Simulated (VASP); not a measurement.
# Fe (Fm-3m) in VASP: notebook

Fe is run at these levels: PBEsol; tasks: single point.

All numbers are computed with VASP 6.6.1; they aren't measurements. Logs are shortened: lines on timing, memory, paths and dates and some standing lists are left out, and cuts for length are marked.

## Step 1: The cell of the first run

Symmetry: Fm-3m, No. 225, cubic system. The conventional cell has a = 3.485 Å, b = 3.485 Å, c = 3.485 Å, α = 90.00°, β = 90.00°, γ = 90.00°. Fe (site symmetry m-3m) has 12 Fe at 2.46 Å within 3.3 Å.

This isn't the form of Fe at room conditions, which is bcc.

## Step 2: Single point, PBEsol

The input, INCAR:

```
PREC = Accurate
ENCUT = 520
EDIFF = 1E-6
ISMEAR = -1
SIGMA = 0.1
LREAL = False
LASPH = True
NELM = 60
ALGO = Normal
ISIF = 2
LWAVE = False
LCHARG = False
GGA = PS
NBANDS = 15
ISYM = 0
```

The input, KPOINTS:

```
regular mesh
0
Gamma
  7 10 12
```

The input, POSCAR:

```
Fe
1.0
   -1.7425000000     -1.7425000000     -3.4850000000
    1.7425000000     -1.7425000000      0.0000000000
   -1.7425000000     -1.7425000000      0.0000000000
Fe
2
Direct
    0.0000000000      0.0000000000      0.0000000000
    0.5000000000      0.5000000000      0.0000000000
```

Potentials or basis: VASP PAW PBE potentials, release 64 (Fe).

Launch:

```bash
$ cat potpaw_PBE.64/Fe/POTCAR > POTCAR
$ mpirun -np 1 vasp_std > vasp.out
```

OUTCAR:

```text
PREC = Accurate
   ENCUT = 520
   EDIFF = 1E-6
   ISMEAR = -1
   LREAL = False
   LASPH = True
   NELM = 60
   ISIF = 2
   GGA = PS
   ISYM = 0

 ion  position               nearest neighbor table
   1  0.000  0.000  0.000-   2 2.46   2 2.46   2 2.46   2 2.46   2 2.46   2 2.46   2 2.46   2 2.46

   2  0.500  0.500  0.000-   1 2.46   1 2.46   1 2.46   1 2.46   1 2.46   1 2.46   1 2.46   1 2.46

IMPORTANT INFORMATION: All symmetrisations will be switched off!
NOSYMM: (Re-)initialisation of all symmetry stuff for point group C_1.

----------------------------------------------------------------------------------------

                                     Primitive cell

  volume of cell :      21.1631

  direct lattice vectors                    reciprocal lattice vectors
    -1.742500000 -1.742500000 -3.485000000     0.000000000  0.000000000 -0.286944046
     1.742500000 -1.742500000  0.000000000     0.286944046 -0.286944046  0.000000000
    -1.742500000 -1.742500000  0.000000000    -0.286944046 -0.286944046  0.286944046

  length of vectors
     4.268235877  2.464267132  2.464267132     0.286944046  0.405800161  0.497001666

  position of ions in fractional coordinates (direct lattice)
     0.000000000  0.000000000  0.000000000
     0.500000000  0.500000000  0.000000000

  ion indices of the primitive-cell ions
   primitive index   ion index
                 1           1
                 2           2

----------------------------------------------------------------------------------------

 KPOINTS: regular mesh

Automatic generation of k-mesh.
 Grid dimensions read from file:
 generate k-points for:    7   10   12

 Generating k-lattice:

  Cartesian coordinates                     Fractional coordinates (reciprocal lattice)
     0.000000000  0.000000000 -0.040992007     0.142857143  0.000000000  0.000000000
     0.028694405 -0.028694405  0.000000000     0.000000000  0.100000000  0.000000000
    -0.023912004 -0.023912004  0.023912004     0.000000000  0.000000000  0.083333333

  Length of vectors
     0.040992007  0.040580016  0.041416806

  Shift w.r.t. Gamma in fractional coordinates (k-lattice)
     0.000000000  0.000000000  0.000000000

 -----------------------------------------------------------------------------
|                                                                             |
|           W    W    AA    RRRRR   N    N  II  N    N   GGGG   !!!           |
|           W    W   A  A   R    R  NN   N  II  NN   N  G    G  !!!           |
|           W    W  A    A  R    R  N N  N  II  N N  N  G       !!!           |
|           W WW W  AAAAAA  RRRRR   N  N N  II  N  N N  G  GGG   !            |
|           WW  WW  A    A  R   R   N   NN  II  N   NN  G    G                |
|           W    W  A    A  R    R  N    N  II  N    N   GGGG   !!!           |
|                                                                             |
|     Your reciprocal lattice and k-lattice belong to different lattice       |
|     classes:                                                                |
|                                                                             |
|        The reciprocal lattice is simple tetragonal,                         |
|        whereas your k-lattice is simple monoclinic.                         |
|                                                                             |
|     Results are often still useful ...                                      |
|                                                                             |
 -----------------------------------------------------------------------------

 WARNING: IBZKPT: internal override: KBLOWUP is changed to .FALSE.
      ... skipping the blow-up phase ...

 Subroutine IBZKPT returns following result:
 ===========================================

 Found    422 irreducible k-points:

 Following reciprocal coordinates:
            Coordinates               Weight
  0.000000  0.000000  0.000000      1.000000
  0.142857  0.000000  0.000000      2.000000
  0.285714  0.000000  0.000000      2.000000
  0.428571  0.000000  0.000000      2.000000
  0.000000  0.100000  0.000000      2.000000
  0.142857  0.100000  0.000000      2.000000
[... 16 lines left out ...]
 -0.428571  0.300000  0.000000      2.000000
 -0.285714  0.300000  0.000000      2.000000
 [... further k-points ...]
   k-points           NKPTS =    422   k-points in BZ     NKDIM =    422   number of bands    NBANDS=     15
   number of dos      NEDOS =    301   number of ions     NIONS =      2
   total plane-waves  NPLWV =  10368
   dimension x,y,z NGX =    32 NGY =   18 NGZ =   18
   dimension x,y,z NGXF=    64 NGYF=   36 NGZF=   36
   ions per type =               2
   NGX,Y,Z   is equivalent  to a cutoff of  12.46, 12.14, 12.14 a.u.
   NGXF,Y,Z  is equivalent  to a cutoff of  24.93, 24.29, 24.29 a.u.
 SYSTEM =  unknown system
   PREC   = accura    normal or accurate (medium, high low for compatibility)
   ISTART =      0    job   : 0-new  1-cont  2-samecut
   ICHARG =      2    charge: 1-file 2-atom 10-const
   ISPIN  =      1    spin polarized calculation?
   LNONCOLLINEAR =      F non collinear calculations
   LSORBIT =      F    spin-orbit coupling
   LASPH  =      T    aspherical Exc in radial PAW
   ENCUT  =  520.0 eV  38.22 Ry    6.18 a.u.   7.94  4.58  4.58*2*pi/ulx,y,z
   NELM   =     60;   NELMIN=  2; NELMDL= -5     # of ELM steps
   EDIFF  = 0.1E-05   stopping-criterion for ELM
   LREAL  =      F    real-space projection
   EDIFFG = 0.1E-04   stopping-criterion for IOM
   NSW    =      0    number of steps for IOM
   IBRION =     -1    ionic relax: 0-MD 1-quasi-New 2-CG
   NFREE  =      0    steps in history (QN), initial steepest desc. (CG)
   ISIF   =      2    stress and relaxation
   ISYM   =      0    0-nonsym 1-usesym 2-fastsym
   POTIM  = 0.5000    time-step for ionic-motion
   TEBEG  =    0.0;   TEEND  =   0.0 temperature during run
   PSTRESS=    0.0 pullay stress
   NELECT =      16.0000    total number of electrons
   NUPDOWN=      -1.0000    fix difference up-down
   EMIN   =  10.00;   EMAX   =-10.00  energy-range for DOS
   EFERMI =   0.00;   METHOD = LEGACY
   ISMEAR =    -1;   SIGMA  =   0.10  broadening in eV -4-tet -1-fermi 0-gaus
   EFERMI_NEDOS =   21; number of points for ismear=-14 and -15
   IALGO  =     38    algorithm
   IMIX   =      4    mixing-type and parameters
     AMIX     =   0.40;   BMIX     =  1.00
     AMIX_MAG =   1.60;   BMIX_MAG =  1.00
  volume/ion in A,a.u.               =      10.58        71.41
  Fermi-wavevector in a.u.,A,eV,Ry     =   1.491381  2.818302 30.262328  2.224218
  Thomas-Fermi vector in A             =   2.604044
   LORBIT       =      0    0 simple, 1 ext, 2 COOP (PROOUT), +10 PAW based schemes
   GGA     = PS    functional components
   LHFCALC =     F    Hartree Fock is set to
   AEXX    =    0.0000 exact exchange contribution
   IVDW    =     0    specifies the selected vdW correction
   LEPSILON=     F    determine dielectric tensor
   LRPA    =     F    only Hartree local field effects (RPA)
 non-spin polarized calculation
  energy-cutoff  :      520.00
  volume of cell :       21.16
 maximum number of plane-waves:       592
   NGX = 15   NGY =  9   NGZ =  9

 number of electron      15.9999988 magnetization

 Free energy of the ion-electron system (eV)
  ---------------------------------------------------
  ext. energy  EPLUGINS =         0.00000000
  ---------------------------------------------------
  free energy    TOTEN  =       -17.66789864 eV

  energy without entropy =      -17.54537452  energy(sigma->0) =      -17.60663658

 E-fermi :   6.2774     XC(G=0): -13.7329

 val. band max:        6.2768763664   @ k =   0.2857   0.1000   0.2500
 cond. band min:       6.2781394896   @ k =   0.1429  -0.4000   0.1667
 fundamental gap:      0.0012631232
 Fermi energy:         6.2773918853

 k-point     1 :       0.0000    0.0000    0.0000
  band No.  band energies     occupation
      1      -2.4158      2.00000
      2       1.5347      2.00000
      3       2.2557      2.00000
      4       4.7123      2.00000
      5       4.7129      2.00000
      6       4.7130      2.00000
      7       6.2033      1.35423
      8       6.2036      1.35324
      9       7.1949      0.00021
     10       7.4829      0.00001
     11       7.4831      0.00001
     12       9.4028      0.00000
     13      17.6300      0.00000
     14      22.1039      0.00000
     15      22.1040      0.00000

 k-point     2 :       0.1429    0.0000    0.0000
  band No.  band energies     occupation
      1      -2.1342      2.00000
      2       1.5867      2.00000
      3       2.3632      2.00000
      4       4.5738      2.00000
      5       4.8141      2.00000
      6       4.8143      2.00000
      7       6.0751      1.76635
      8       6.2504      1.13417
      9       7.1436      0.00035
     10       7.2903      0.00008
     11       7.2905      0.00008
     12       8.3496      0.00000
     13      19.0590      0.00000
     14      22.5711      0.00000
     15      22.5712      0.00000

 k-point     3 :       0.2857    0.0000    0.0000
  band No.  band energies     occupation
      1      -1.3254      2.00000
      2       1.5881      2.00000
      3       2.6709      2.00000
      4       4.1962      2.00000
      5       5.1120      1.99998
      6       5.1122      1.99998
      7       5.7381      1.99094
      8       6.3833      0.51493
      9       6.5273      0.15191
     10       6.7968      0.01104
     11       6.7970      0.01101
     12       7.0012      0.00144
     13      22.0718      0.00000
     14      23.8762      0.00000
     15      23.8763      0.00000
[... 343 lines left out ...]
 k-point    23 :      -0.4286    0.3000    0.0000
  band No.  band energies     occupation
      1       1.1958      2.00000
      2       1.8592      2.00000
      3       4.0777      2.00000
      4       4.4303      2.00000
      5       4.6347      2.00000
      6       4.7410      2.00000
      7       4.9088      2.00000
      8       5.1064      1.99998
      9       6.8317      0.00780
     10       6.9340      0.00281
     11       7.2095      0.00018
     12       7.9984      0.00000
     13      16.6959      0.00000
     14      18.2792      0.00000
     15      26.6101      0.00000

 k-point    24 :      -0.2857    0.3000    0.0000
  band No.  band energies     occupation
      1       0.5308      2.00000
      2       2.3930      2.00000
      3       3.5244      2.00000
      4       4.2877      2.00000
      5       4.6066      2.00000
      6       4.9088      2.00000
      7       4.9091      2.00000
      8       5.4676      1.99939
      9       6.5043      0.18750
     10       6.5541      0.11823
     11       7.2678      0.00010
     12       9.9173      0.00000
     13      15.4538      0.00000
     14      20.2030      0.00000
     15      23.5942      0.00000

 [... further k-points ...]

------------------------ aborting loop because EDIFF is reached ----------------------------------------

  FORCE on cell =-STRESS in cart. coord.  units (eV):
  Direction    XX          YY          ZZ          XY          YZ          ZX
  --------------------------------------------------------------------------------------
  -------------------------------------------------------------------------------------
  Total       -2.4310911     -2.4310844     -2.4865182     -0.0354391     -0.0036072     -0.0036058
  in kB     -184.0489992   -184.0484930   -188.2451871     -2.6829643     -0.2730893     -0.2729857
  external PRESSURE =    -185.4475598 kB  Pullay stress =       0.0000000 kB

 VOLUME and BASIS-vectors are now :
 -----------------------------------------------------------------------------
  energy-cutoff  :      520.00
  volume of cell :       21.16
      direct lattice vectors                 reciprocal lattice vectors
    -1.742500000 -1.742500000 -3.485000000     0.000000000  0.000000000 -0.286944046
     1.742500000 -1.742500000  0.000000000     0.286944046 -0.286944046  0.000000000
    -1.742500000 -1.742500000  0.000000000    -0.286944046 -0.286944046  0.286944046

 POSITION                                       TOTAL-FORCE (eV/Angst)
 -----------------------------------------------------------------------------------
      0.00000      0.00000      0.00000         0.000000      0.000000      0.000001
      0.00000     -1.74250     -1.74250        -0.000000     -0.000000     -0.000001
 -----------------------------------------------------------------------------------
    total drift:                                0.000000      0.000001     -0.000000

  FREE ENERGIE OF THE ION-ELECTRON SYSTEM (eV)
  ---------------------------------------------------
  free  energy   TOTEN  =       -17.6678986366 eV

  energy  without entropy=      -17.5453745187  energy(sigma->0) =      -17.60663658
```

Wall time 74 s (1 thread of Oxide Virtual Turin-like, shared host); peak memory 0.19 GiB.

Results:

```yaml
Free_energy: -17.6679 eV
Pressure: -18.5 GPa
Band_gap_on_the_k_mesh: zero (bands 8 and 9 overlap by 1.42 eV)
```

Caveat: the cell stands under tension; the PAW data sets were made with another functional, which shifts forces and pressure a little; the run has no spin polarisation. Spin polarisation is off, so any magnetic state and its effect on volume and gap are missing.

## Step 3: Single point, PBEsol, collinear spin, ferromagnetic start

The input, INCAR:

```
ALGO     = Normal         # electronic algorithm
EDIFF    = 1E-6           # SCF threshold, eV
ENCUT    = 520            # plane-wave cutoff, eV
GGA      = PS             # functional
ISIF     = 2              # what is computed and relaxed
ISMEAR   = -1             # smearing method
ISPIN    = 2              # spin polarisation
ISYM     = 0            
LASPH    = T              # aspherical terms in the spheres
LCHARG   = T              # write CHGCAR
LELF     = T              # ELF
LMAXMIX  = 4              # l up to which the mixer works
LORBIT   = 11             # projections on sites
LREAL    = F              # projectors in reciprocal space
LVHAR    = T            
LWAVE    = F              # write WAVECAR
MAGMOM   = 4 4            # initial moments
NBANDS   = 19             # bands
NELM     = 150            # most SCF steps
PREC     = Accurate       # precision mode
SIGMA    = 0.1            # smearing width, eV
```

The input, KPOINTS:

```
k-points
0
Gamma
  7 10 12
```

POSCAR is that of step 2.

Potentials or basis: VASP PAW PBE potentials, release 64 (Fe).

Launch:

```bash
$ cat potpaw_PBE.64/Fe/POTCAR > POTCAR
$ mpirun -np 1 vasp_std > vasp.out
```

Wall time 4.5 min (1 thread of Oxide Virtual Turin-like, shared host); peak memory 0.3 GiB.

Results (log left out):

| Property | Result |
| --- | --- |
| Free energy | -17.6899 eV |
| Pressure | -12.8 GPa |
| Net moment | 1.84 μB per cell |
| Site moments | Fe +0.91 μB |
| Valence electrons inside the program's atomic spheres | Fe 7.42 |

Levels at points of the mesh, in eV from the Fermi level:
Spin up:
| k point | band 7 | band 8 | band 9 | band 10 | band 11 | band 12 |
| --- | --- | --- | --- | --- | --- | --- |
| (0.00, 0.00, 0.00) | -0.74 | -0.73 | 0.23 | 0.80 | 0.80 | 2.99 |
| (0.00, 0.50, 0.00) | -1.35 | -1.35 | -0.50 | -0.50 | 2.26 | 2.26 |
| (0.00, 0.00, 0.50) | 0.02 | 0.02 | 0.43 | 0.43 | 0.43 | 0.43 |
| (0.00, 0.50, 0.50) | -0.85 | -0.85 | 0.80 | 0.80 | 8.99 | 8.99 |
Spin down:
```tsv
k point	band 4	band 5	band 6	band 7	band 8	band 9	band 10	band 11
(0.00, 0.00, 0.00)	-1.25	-1.25	-1.24	0.57	0.57	1.59	1.59	1.59
(0.00, 0.50, 0.00)	-2.25	-1.78	-1.78	-0.13	-0.13	0.24	0.24	3.08
(0.00, 0.00, 0.50)	-1.19	-1.19	-1.19	0.14	0.14	1.45	1.45	1.45
(0.00, 0.50, 0.50)	-2.26	-2.26	-2.26	0.39	0.39	1.59	1.59	9.32
```

Caveat: the cell stands under tension; the PAW data sets were made with another functional, which shifts forces and pressure a little.

## Step 4: Single point, PBEsol, collinear spin, antiferromagnetic start

The input, INCAR:

```
PREC     = Accurate       # precision mode
ENCUT    = 520            # plane-wave cutoff, eV
EDIFF    = 1E-7           # SCF threshold, eV
ISMEAR   = -1             # smearing method
SIGMA    = 0.1            # smearing width, eV
LREAL    = F              # projectors in reciprocal space
LASPH    = T              # aspherical terms in the spheres
NELM     = 150            # most SCF steps
ALGO     = Normal         # electronic algorithm
ISIF     = 2              # what is computed and relaxed
LWAVE    = F              # write WAVECAR
LCHARG   = F              # write CHGCAR
ISPIN    = 2              # spin polarisation
MAGMOM   = 4 -4           # initial moments
LORBIT   = 11             # projections on sites
LMAXMIX  = 4              # l up to which the mixer works
GGA      = PS             # functional
NBANDS   = 19             # bands
ISYM     = 0
```

The input, KPOINTS:

```
Automatic mesh
0
Gamma
  7 10 12
```

POSCAR is that of step 3.

Launch:

```bash
$ cat potpaw_PBE.64/Fe/POTCAR > POTCAR
$ mpirun -np 1 vasp_std > vasp.out
```

Wall time 5.3 min (1 thread of Oxide Virtual Turin-like, shared host); peak memory 0.29 GiB.

Results (log left out):

| Item | Value |
| --- | --- |
| Free energy | -17.7481 eV |
| Pressure | -10.5 GPa |
| Band gap on the k mesh | zero (filled and empty bands overlap) |
| Net moment | 0.00 μB per cell |
| Site moments | Fe +1.24, -1.24 μB |
| Valence electrons inside the program's atomic spheres | Fe 7.42 |

Stress tensor (GPa, compression positive):
```
-13.98  -0.25  -0.02
 -0.25 -13.98  -0.02
 -0.02  -0.02  -3.47
```

Levels at points of the mesh, in eV from the Fermi level:
Spin up:
```
           k point  band 4  band 5  band 6  band 7  band 8  band 9  band 10  band 11  band 12  band 13
(0.00, 0.00, 0.00)   -1.86   -1.86   -1.68   -0.70   -0.19    1.19     1.19     1.23     2.91    11.18
(0.00, 0.50, 0.00)   -2.83   -2.20   -1.93   -1.65   -0.90   -0.13     0.36     2.12     2.92    12.91
(0.00, 0.00, 0.50)   -2.18   -1.80   -1.46   -0.10   -0.02    0.51     0.91     1.01     1.12     7.82
(0.00, 0.50, 0.50)   -3.14   -2.23   -2.23   -0.96    0.21    0.58     1.51     8.96     8.96     9.07
```
Spin down:
| k point | band 6 | band 7 | band 8 | band 9 | band 10 | band 11 |
| --- | --- | --- | --- | --- | --- | --- |
| (0.00, 0.00, 0.00) | -1.68 | -0.70 | -0.19 | 1.19 | 1.19 | 1.23 |
| (0.00, 0.50, 0.00) | -1.93 | -1.65 | -0.90 | -0.13 | 0.36 | 2.12 |
| (0.00, 0.00, 0.50) | -1.46 | -0.10 | -0.02 | 0.51 | 0.91 | 1.01 |
| (0.00, 0.50, 0.50) | -2.23 | -0.96 | 0.21 | 0.58 | 1.51 | 8.96 |

Caveat: the stress differs along the axes, from -14 to -3 GPa; the antiferromagnetic order is the one typed at the start, and another may lie lower; the PAW data sets were made with another functional, which shifts forces and pressure a little.

## Step 5: Summary

| spin | gap on the mesh (eV) | pressure (GPa) | moment (μB) |
| --- | --- | --- | --- |
| off | none | -18.5 | - |
| collinear, ferromagnetic start | none | -12.8 | 1.84 |
| collinear, antiferromagnetic start | none | -10.5 | 0.00 |

Alike in all rows: task single point; level PBEsol; potentials or basis VASP PAW PBE potentials, release 64 (Fe); cell as given; k mesh 7 × 10 × 12; cutoff (eV) 520; smearing fermi-dirac 0.1 eV.

Caveats: the PAW data sets were made with another functional, which shifts forces and pressure a little; the cell stands under tension (at least some runs); the stress differs along the axes, from -14 to -3 GPa (at least some runs); the antiferromagnetic order is the one typed at the start, and another may lie lower (at least some runs).

Absolute energies hang on the potentials; compare differences alone.
